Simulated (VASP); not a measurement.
# CaF2 (Fm-3m) in VASP: notebook

CaF2 is run at these levels: LDA, PBEsol, PBE+D4; tasks: single point, relaxation of cell and atoms.

Program: VASP 6.6.1. These are calculated values, not measurements. Logs are shortened: lines on timing, memory, paths and dates and some standing lists are left out, and cuts for length are marked.

## (1) The cell of the first run

Symmetry: Fm-3m, No. 225, cubic system. Conventional cell: a = 5.326 Å, b = 5.326 Å, c = 5.326 Å, α = 90.00°, β = 90.00°, γ = 90.00°. Within 3.0 Å of Ca (site symmetry m-3m) lie 8 F at 2.31 Å. F (site symmetry -43m) has 4 Ca at 2.31 Å and 6 F at 2.66 Å within 3.0 Å.

## (2) Single point, LDA

File INCAR:

```
SYSTEM = CaF2
ALGO = Normal
EDIFF = 1E-6
ENCUT = 600
GGA_COMPAT = .False.
ISIF = 2
ISMEAR = 0
LASPH = .True.
LCHARG = .False.
LREAL = .False.
LWAVE = .False.
NBANDS = 19
NELM = 120
PREC = Accurate
SIGMA = 0.01
```

File KPOINTS:

```
k-points
0
Gamma
  6 6 6
  0 0 0
```

File POSCAR:

```
CaF2
1.0
    0.0000000000      2.6629661849      2.6629661849
    2.6629661849      0.0000000000      2.6629661849
    2.6629661849      2.6629661849      0.0000000000
Ca F
1 2
Direct
    0.0000000000      0.0000000000      0.0000000000
    0.2500000000      0.2500000000      0.2500000000
    0.7500000000      0.7500000000      0.7500000000
```

Potentials or basis: VASP PAW LDA potentials, release 64 (Ca_sv, F).

Started as:

```
$ cat potpaw_LDA.64/Ca_sv/POTCAR potpaw_LDA.64/F/POTCAR > POTCAR
$ mpirun -np 1 vasp_std > vasp.out
```

OUTCAR:

```text
SYSTEM = CaF2
   EDIFF = 1E-6
   ENCUT = 600
   ISIF = 2
   ISMEAR = 0
   LASPH = .True.
   LREAL = .False.
   NELM = 120
   PREC = Accurate

 ion  position               nearest neighbor table
   1  0.000  0.000  0.000-   3 2.31   3 2.31   3 2.31   2 2.31   3 2.31   2 2.31   2 2.31   2 2.31

   2  0.250  0.250  0.250-   1 2.31   1 2.31   1 2.31   1 2.31
   3  0.750  0.750  0.750-   1 2.31   1 2.31   1 2.31   1 2.31

  LATTYP: Found a face centered cubic cell.
 ALAT       =     5.3259323698

  Lattice vectors:

 A1 = (   0.0000000000,   2.6629661849,   2.6629661849)
 A2 = (   2.6629661849,   0.0000000000,   2.6629661849)
 A3 = (   2.6629661849,   2.6629661849,   0.0000000000)

Analysis of symmetry for initial positions (statically):
=====================================================================
 Subroutine PRICEL returns:
 Original cell was already a primitive cell.

 Routine SETGRP: Setting up the symmetry group for a
 face centered cubic supercell.

 Subroutine GETGRP returns: Found 48 space group operations
 (whereof 48 operations were pure point group operations)
 out of a pool of 48 trial point group operations.

The static configuration has the point symmetry O_h .

Analysis of symmetry for dynamics (positions and initial velocities):
=====================================================================
 Subroutine PRICEL returns:
 Original cell was already a primitive cell.

 Routine SETGRP: Setting up the symmetry group for a
 face centered cubic supercell.

 Subroutine GETGRP returns: Found 48 space group operations
 (whereof 48 operations were pure point group operations)
 out of a pool of 48 trial point group operations.

The dynamic configuration has the point symmetry O_h .

 Subroutine INISYM returns: Found 48 space group operations
 (whereof 48 operations are pure point group operations),
 and found     1 'primitive' translations

----------------------------------------------------------------------------------------

                                     Primitive cell

  volume of cell :      37.7683

  direct lattice vectors                    reciprocal lattice vectors
     0.000000000  2.662966185  2.662966185    -0.187760552  0.187760552  0.187760552
     2.662966185  0.000000000  2.662966185     0.187760552 -0.187760552  0.187760552
     2.662966185  2.662966185  0.000000000     0.187760552  0.187760552 -0.187760552

  length of vectors
     3.766002895  3.766002895  3.766002895     0.325210815  0.325210815  0.325210815

  position of ions in fractional coordinates (direct lattice)
     0.000000000  0.000000000  0.000000000
     0.250000000  0.250000000  0.250000000
     0.750000000  0.750000000  0.750000000

  ion indices of the primitive-cell ions
   primitive index   ion index
                 1           1
                 2           2
                 3           3

----------------------------------------------------------------------------------------

 KPOINTS: k-points

Automatic generation of k-mesh.
 Grid dimensions read from file:
 generate k-points for:    6    6    6

 Generating k-lattice:

  Cartesian coordinates                     Fractional coordinates (reciprocal lattice)
    -0.031293425  0.031293425  0.031293425     0.166666667  0.000000000  0.000000000
     0.031293425 -0.031293425  0.031293425     0.000000000  0.166666667  0.000000000
     0.031293425  0.031293425 -0.031293425     0.000000000  0.000000000  0.166666667

  Length of vectors
     0.054201803  0.054201803  0.054201803

  Shift w.r.t. Gamma in fractional coordinates (k-lattice)
     0.000000000  0.000000000  0.000000000

 Subroutine IBZKPT returns following result:
 ===========================================

 Found     16 irreducible k-points:

 Following reciprocal coordinates:
            Coordinates               Weight
  0.000000  0.000000  0.000000      1.000000
  0.166667  0.000000  0.000000      8.000000
  0.333333  0.000000  0.000000      8.000000
  0.500000  0.000000  0.000000      4.000000
  0.166667  0.166667  0.000000      6.000000
  0.333333  0.166667  0.000000     24.000000
[... 8 lines left out ...]
 -0.333333  0.333333  0.166667     24.000000
 -0.333333  0.500000  0.166667     12.000000
   k-points           NKPTS =     16   k-points in BZ     NKDIM =     16   number of bands    NBANDS=     19
   number of dos      NEDOS =    301   number of ions     NIONS =      3
   total plane-waves  NPLWV =  27000
   dimension x,y,z NGX =    30 NGY =   30 NGZ =   30
   dimension x,y,z NGXF=    60 NGYF=   60 NGZF=   60
   ions per type =               1   2
   NGX,Y,Z   is equivalent  to a cutoff of  13.24, 13.24, 13.24 a.u.
   NGXF,Y,Z  is equivalent  to a cutoff of  26.49, 26.49, 26.49 a.u.
 SYSTEM =  CaF2
   PREC   = accura    normal or accurate (medium, high low for compatibility)
   ISTART =      0    job   : 0-new  1-cont  2-samecut
   ICHARG =      2    charge: 1-file 2-atom 10-const
   ISPIN  =      1    spin polarized calculation?
   LNONCOLLINEAR =      F non collinear calculations
   LSORBIT =      F    spin-orbit coupling
   LASPH  =      T    aspherical Exc in radial PAW
   ENCUT  =  600.0 eV  44.10 Ry    6.64 a.u.   7.52  7.52  7.52*2*pi/ulx,y,z
   NELM   =    120;   NELMIN=  2; NELMDL= -5     # of ELM steps
   EDIFF  = 0.1E-05   stopping-criterion for ELM
   LREAL  =      F    real-space projection
   EDIFFG = 0.1E-04   stopping-criterion for IOM
   NSW    =      0    number of steps for IOM
   IBRION =     -1    ionic relax: 0-MD 1-quasi-New 2-CG
   NFREE  =      0    steps in history (QN), initial steepest desc. (CG)
   ISIF   =      2    stress and relaxation
   ISYM   =      2    0-nonsym 1-usesym 2-fastsym
   POTIM  = 0.5000    time-step for ionic-motion
   TEBEG  =    0.0;   TEEND  =   0.0 temperature during run
   PSTRESS=    0.0 pullay stress
   NELECT =      24.0000    total number of electrons
   NUPDOWN=      -1.0000    fix difference up-down
   EMIN   =  10.00;   EMAX   =-10.00  energy-range for DOS
   EFERMI =   0.00;   METHOD = LEGACY
   ISMEAR =     0;   SIGMA  =   0.01  broadening in eV -4-tet -1-fermi 0-gaus
   EFERMI_NEDOS =   21; number of points for ismear=-14 and -15
   IALGO  =     38    algorithm
   IMIX   =      4    mixing-type and parameters
     AMIX     =   0.40;   BMIX     =  1.00
     AMIX_MAG =   1.60;   BMIX_MAG =  1.00
  volume/ion in A,a.u.               =      12.59        84.96
  Fermi-wavevector in a.u.,A,eV,Ry     =   1.407461  2.659715 26.952399  1.980945
  Thomas-Fermi vector in A             =   2.529718
   LORBIT       =      0    0 simple, 1 ext, 2 COOP (PROOUT), +10 PAW based schemes
   GGA     = CA    functional components
   LHFCALC =     F    Hartree Fock is set to
   AEXX    =    0.0000 exact exchange contribution
   IVDW    =     0    specifies the selected vdW correction
   LEPSILON=     F    determine dielectric tensor
   LRPA    =     F    only Hartree local field effects (RPA)
 non-spin polarized calculation
 Gauss-broadening in eV      SIGMA  =   0.01
  energy-cutoff  :      600.00
  volume of cell :       37.77
 maximum number of plane-waves:      1283
   NGX = 15   NGY = 15   NGZ = 15

 number of electron      23.9999999 magnetization

 Free energy of the ion-electron system (eV)
  ---------------------------------------------------
  ext. energy  EPLUGINS =         0.00000000
  ---------------------------------------------------
  free energy    TOTEN  =       -19.01100654 eV

  energy without entropy =      -19.01100654  energy(sigma->0) =      -19.01100654

 E-fermi :  -0.8726     XC(G=0): -10.7559

 val. band max:       -0.9311286163   @ k =   0.5000   0.5000   0.0000
 cond. band min:       6.4263387278   @ k =   0.0000   0.0000   0.0000
 fundamental gap:      7.3574673441
 Fermi energy:        -0.8725745343

 k-point     1 :       0.0000    0.0000    0.0000
  band No.  band energies     occupation
      1     -36.0210      2.00000
      2     -20.6553      2.00000
      3     -19.7122      2.00000
      4     -17.2589      2.00000
      5     -17.2589      2.00000
      6     -17.2589      2.00000
[... 11 lines left out ...]
     18      10.8701      0.00000
     19      16.1861      0.00000

 k-point     2 :       0.1667    0.0000    0.0000
  band No.  band energies     occupation
      1     -36.0070      2.00000
      2     -20.7433      2.00000
      3     -19.8065      2.00000
      4     -17.2749      2.00000
      5     -17.2749      2.00000
      6     -17.1085      2.00000
[... 11 lines left out ...]
     18      10.7837      0.00000
     19      15.0835      0.00000

 k-point     3 :       0.3333    0.0000    0.0000
  band No.  band energies     occupation
      1     -35.9786      2.00000
      2     -20.8452      2.00000
      3     -20.0741      2.00000
      4     -17.3064      2.00000
      5     -17.3064      2.00000
      6     -16.7886      2.00000
[... 11 lines left out ...]
     18      10.6135      0.00000
     19      13.6419      0.00000

 k-point     4 :       0.5000    0.0000    0.0000
  band No.  band energies     occupation
      1     -35.9643      2.00000
      2     -20.8540      2.00000
      3     -20.2481      2.00000
      4     -17.3220      2.00000
      5     -17.3220      2.00000
      6     -16.6238      2.00000
[... 231 lines left out ...]
     18      11.4606      0.00000
     19      14.8229      0.00000

 k-point    15 :      -0.3333    0.3333    0.1667
  band No.  band energies     occupation
      1     -35.9503      2.00000
      2     -20.7226      2.00000
      3     -20.5790      2.00000
      4     -17.3880      2.00000
      5     -16.9421      2.00000
      6     -16.7847      2.00000
[... 11 lines left out ...]
     18      12.6357      0.00000
     19      14.2507      0.00000

 k-point    16 :      -0.3333    0.5000    0.1667
  band No.  band energies     occupation
      1     -35.9456      2.00000
      2     -20.9009      2.00000
      3     -20.4160      2.00000
      4     -17.4210      2.00000
      5     -17.0952      2.00000
      6     -16.5982      2.00000
[... 11 lines left out ...]
     18      13.9618      0.00000
     19      14.1727      0.00000

------------------------ aborting loop because EDIFF is reached ----------------------------------------

  FORCE on cell =-STRESS in cart. coord.  units (eV):
  Direction    XX          YY          ZZ          XY          YZ          ZX
  --------------------------------------------------------------------------------------
  -------------------------------------------------------------------------------------
  Total        0.1182528      0.1182528      0.1182528      0.0000000      0.0000000     -0.0000000
  in kB        5.0164318      5.0164318      5.0164318      0.0000000      0.0000000     -0.0000000
  external PRESSURE =       5.0164318 kB  Pullay stress =       0.0000000 kB

 VOLUME and BASIS-vectors are now :
 -----------------------------------------------------------------------------
  energy-cutoff  :      600.00
  volume of cell :       37.77
      direct lattice vectors                 reciprocal lattice vectors
     0.000000000  2.662966185  2.662966185    -0.187760552  0.187760552  0.187760552
     2.662966185  0.000000000  2.662966185     0.187760552 -0.187760552  0.187760552
     2.662966185  2.662966185  0.000000000     0.187760552  0.187760552 -0.187760552

 POSITION                                       TOTAL-FORCE (eV/Angst)
 -----------------------------------------------------------------------------------
      0.00000      0.00000      0.00000         0.000000      0.000000      0.000000
      1.33148      1.33148      1.33148        -0.000000     -0.000000     -0.000000
      3.99445      3.99445      3.99445         0.000000      0.000000      0.000000
 -----------------------------------------------------------------------------------
    total drift:                                0.000000     -0.000000      0.000000

  FREE ENERGIE OF THE ION-ELECTRON SYSTEM (eV)
  ---------------------------------------------------
  free  energy   TOTEN  =       -19.0110065358 eV

  energy  without entropy=      -19.0110065358  energy(sigma->0) =      -19.01100654
```

Wall time 17 s (1 thread of AMD EPYC 7R43 (Zen 3), shared host); peak memory 0.12 GiB.

What came out:

```
Free energy            : -19.0110 eV
Pressure               : 0.5 GPa
Band gap on the k mesh : 7.36 eV (least direct gap 7.63 eV)
```

Levels at points of the mesh, in eV from the valence-band top:
```tsv
k point	band 9	band 10	band 11	band 12	band 13	band 14	band 15	band 16
(0.00, 0.00, 0.00)	-2.43	-0.27	-0.27	-0.27	7.36	9.31	9.31	11.80
(0.50, 0.00, 0.00)	-1.42	-1.37	-0.90	-0.90	9.57	9.57	10.15	10.67
(0.50, 0.50, 0.00)	-1.78	-0.43	-0.43	0.00	8.06	9.87	10.41	11.34
```

A k mesh can miss the band edges. As with any semilocal functional, this LDA gap is likely too small.

## (3) Single point, PBEsol

This run uses another cell than the first one, of 13.27 Å³/atom.

File INCAR:

```
PREC = Accurate
ENCUT = 600
EDIFF = 1E-6
ISMEAR = 0
SIGMA = 0.01
LREAL = False
LASPH = True
NELM = 120
ALGO = Normal
ISIF = 2
LWAVE = False
LCHARG = False
GGA = PS
NBANDS = 19
GGA_COMPAT = False
```

File KPOINTS:

```
regular mesh
0
Gamma
  6 6 6
```

File POSCAR:

```
CaF2
1.0
    0.0000000000      2.7100982583      2.7100982583
    2.7100982583      0.0000000000      2.7100982583
    2.7100982583      2.7100982583      0.0000000000
Ca F
1 2
Direct
    0.0000000000      0.0000000000      0.0000000000
    0.2500000000      0.2500000000      0.2500000000
    0.7500000000      0.7500000000      0.7500000000
```

Potentials or basis: VASP PAW PBE potentials, release 64 (Ca_sv, F).

Started as:

```
$ cat potpaw_PBE.64/Ca_sv/POTCAR potpaw_PBE.64/F/POTCAR > POTCAR
$ mpirun -np 1 vasp_std > vasp.out
```

OUTCAR:

```text
PREC = Accurate
   ENCUT = 600
   EDIFF = 1E-6
   ISMEAR = 0
   LREAL = False
   LASPH = True
   NELM = 120
   ISIF = 2
   GGA = PS

 ion  position               nearest neighbor table
   1  0.000  0.000  0.000-   3 2.35   3 2.35   3 2.35   2 2.35   2 2.35   2 2.35   3 2.35   2 2.35

   2  0.250  0.250  0.250-   1 2.35   1 2.35   1 2.35   1 2.35
   3  0.750  0.750  0.750-   1 2.35   1 2.35   1 2.35   1 2.35

  LATTYP: Found a face centered cubic cell.
 ALAT       =     5.4201965166

  Lattice vectors:

 A1 = (   0.0000000000,   2.7100982583,   2.7100982583)
 A2 = (   2.7100982583,   0.0000000000,   2.7100982583)
 A3 = (   2.7100982583,   2.7100982583,   0.0000000000)

Analysis of symmetry for initial positions (statically):
=====================================================================
 Subroutine PRICEL returns:
 Original cell was already a primitive cell.

 Routine SETGRP: Setting up the symmetry group for a
 face centered cubic supercell.

 Subroutine GETGRP returns: Found 48 space group operations
 (whereof 48 operations were pure point group operations)
 out of a pool of 48 trial point group operations.

The static configuration has the point symmetry O_h .

Analysis of symmetry for dynamics (positions and initial velocities):
=====================================================================
 Subroutine PRICEL returns:
 Original cell was already a primitive cell.

 Routine SETGRP: Setting up the symmetry group for a
 face centered cubic supercell.

 Subroutine GETGRP returns: Found 48 space group operations
 (whereof 48 operations were pure point group operations)
 out of a pool of 48 trial point group operations.

The dynamic configuration has the point symmetry O_h .

 Subroutine INISYM returns: Found 48 space group operations
 (whereof 48 operations are pure point group operations),
 and found     1 'primitive' translations

[... 104 lines left out ...]
   IALGO  =     38    algorithm
   IMIX   =      4    mixing-type and parameters
     AMIX     =   0.40;   BMIX     =  1.00
     AMIX_MAG =   1.60;   BMIX_MAG =  1.00
  volume/ion in A,a.u.               =      13.27        89.55
  Fermi-wavevector in a.u.,A,eV,Ry     =   1.382983  2.613459 26.023078  1.912642
  Thomas-Fermi vector in A             =   2.507624
   LORBIT       =      0    0 simple, 1 ext, 2 COOP (PROOUT), +10 PAW based schemes
   GGA     = PS    functional components
   LHFCALC =     F    Hartree Fock is set to
   AEXX    =    0.0000 exact exchange contribution
   IVDW    =     0    specifies the selected vdW correction
   LEPSILON=     F    determine dielectric tensor
   LRPA    =     F    only Hartree local field effects (RPA)
 non-spin polarized calculation
 Gauss-broadening in eV      SIGMA  =   0.01
  energy-cutoff  :      600.00
  volume of cell :       39.81
 maximum number of plane-waves:      1363
 NGX is ok and might be reduce to    32

 number of electron      23.9999987 magnetization

 Free energy of the ion-electron system (eV)
  ---------------------------------------------------
  ext. energy  EPLUGINS =         0.00000000
  ---------------------------------------------------
  free energy    TOTEN  =       -17.90443024 eV

  energy without entropy =      -17.90443024  energy(sigma->0) =      -17.90443024

 E-fermi :  -0.8339     XC(G=0): -10.0172

 val. band max:       -0.9619168307   @ k =   0.5000   0.5000   0.0000
 cond. band min:       6.2648221834   @ k =   0.0000   0.0000   0.0000
 fundamental gap:      7.2267390141
 Fermi energy:        -0.8339101592

 k-point     1 :       0.0000    0.0000    0.0000
  band No.  band energies     occupation
      1     -36.6624      2.00000
      2     -20.8423      2.00000
      3     -20.0162      2.00000
      4     -17.6870      2.00000
      5     -17.6870      2.00000
      6     -17.6870      2.00000
[... 329 lines left out ...]
      6     -17.1378      2.00000
[... 11 lines left out ...]
     18      13.6462      0.00000
     19      13.7251      0.00000

------------------------ aborting loop because EDIFF is reached ----------------------------------------

  FORCE on cell =-STRESS in cart. coord.  units (eV):
  Direction    XX          YY          ZZ          XY          YZ          ZX
  --------------------------------------------------------------------------------------
  -------------------------------------------------------------------------------------
  Total        0.0728472      0.0728472      0.0728472      0.0000000     -0.0000000      0.0000000
  in kB        2.9318276      2.9318276      2.9318276      0.0000000     -0.0000000      0.0000000
  external PRESSURE =       2.9318276 kB  Pullay stress =       0.0000000 kB

 VOLUME and BASIS-vectors are now :
 -----------------------------------------------------------------------------
  energy-cutoff  :      600.00
  volume of cell :       39.81
      direct lattice vectors                 reciprocal lattice vectors
     0.000000000  2.710098258  2.710098258    -0.184495156  0.184495156  0.184495156
     2.710098258  0.000000000  2.710098258     0.184495156 -0.184495156  0.184495156
     2.710098258  2.710098258  0.000000000     0.184495156  0.184495156 -0.184495156

 POSITION                                       TOTAL-FORCE (eV/Angst)
 -----------------------------------------------------------------------------------
      0.00000      0.00000      0.00000        -0.000000      0.000000      0.000000
      1.35505      1.35505      1.35505         0.000000      0.000000      0.000000
      4.06515      4.06515      4.06515        -0.000000     -0.000000     -0.000000
 -----------------------------------------------------------------------------------
    total drift:                                0.000000     -0.000000      0.000000

  FREE ENERGIE OF THE ION-ELECTRON SYSTEM (eV)
  ---------------------------------------------------
  free  energy   TOTEN  =       -17.9044302433 eV

  energy  without entropy=      -17.9044302433  energy(sigma->0) =      -17.90443024
```

It took 19 s on 1 thread of AMD EPYC 7R43 (Zen 3), shared host; peak memory 0.14 GiB.

Results:

* Free energy: -17.9044 eV
* Pressure: 0.3 GPa
* Band gap on the k mesh: 7.23 eV (least direct gap 7.49 eV)

Levels at points of the mesh, in eV from the valence-band top:
```tsv
k point	band 8	band 9	band 10	band 11	band 12	band 13	band 14	band 15	band 16	band 17
(0.00, 0.00, 0.00)	-2.22	-2.22	-0.26	-0.26	-0.26	7.23	9.21	9.21	11.41	11.41
(0.50, 0.00, 0.00)	-1.60	-1.34	-1.29	-0.86	-0.86	9.45	9.45	9.85	10.65	11.11
(0.50, 0.50, 0.00)	-1.70	-1.70	-0.39	-0.39	0.00	8.08	9.60	10.20	11.02	11.02
```

Caveat: the PAW data sets were made with another functional, which shifts forces and pressure a little. A k mesh can miss the band edges.

[end of part 1 of 2]
